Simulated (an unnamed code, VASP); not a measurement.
Ge2F3 in VASP and in the unnamed code

```
Ge F
1.0
     4.64685    0.00000    0.00000
    -2.32342    4.02429    0.00000
     0.00000    0.00000    5.44239
Ge F
2 3
Direct
  0.00000 0.00000 0.78775
  0.00000 0.00000 0.21225
  0.50000 0.00000 0.00000
  0.00000 0.50000 0.00000
  0.50000 0.50000 0.00000
```

Alike in both runs: functional PBE; k mesh 12 × 12 × 8; occupations gaussian, width 0.1 eV; no spin polarisation.

The unnamed code relaxed the structure, and its values are those at the end. VASP's run is a single point on that final structure, the one shown.

|  | VASP | unnamed code |
| --- | --- | --- |
| version | VASP 6.6.1 | unnamed code |
| potentials or method | VASP PAW PBE potentials, release 64 (Ge_d, F) | scalar-relativistic, plane waves, PAW |
| plane-wave cutoff (eV) | 520 | 420 |
| valence electrons in the cell | 49 | 49 |

The unnamed code gave:

```
gap on the k mesh at the Fermi level (eV) : none
pressure (GPa)                            : 0.0
```

**Question.** What did VASP give for the same quantities?

**Answer.** gap on the k mesh at the Fermi level (eV): none; pressure (GPa): -0.2.

A gap of «none» marks a metal or a gap that the smearing closes.

How long it took:

- unnamed code: 124 s of wall time on 1 thread of an Arm Neoverse V1, started by `dft run input.yaml --threads 1 --pin off --max-ram 2560MiB --backend cpu --events-out ev --progress --plain --runs-dir out`.

Each time is that of a single run on a host shared with other jobs, which can slow it. The unnamed code's time covers its whole relaxation, of 7 steps. The unnamed code was a development build.
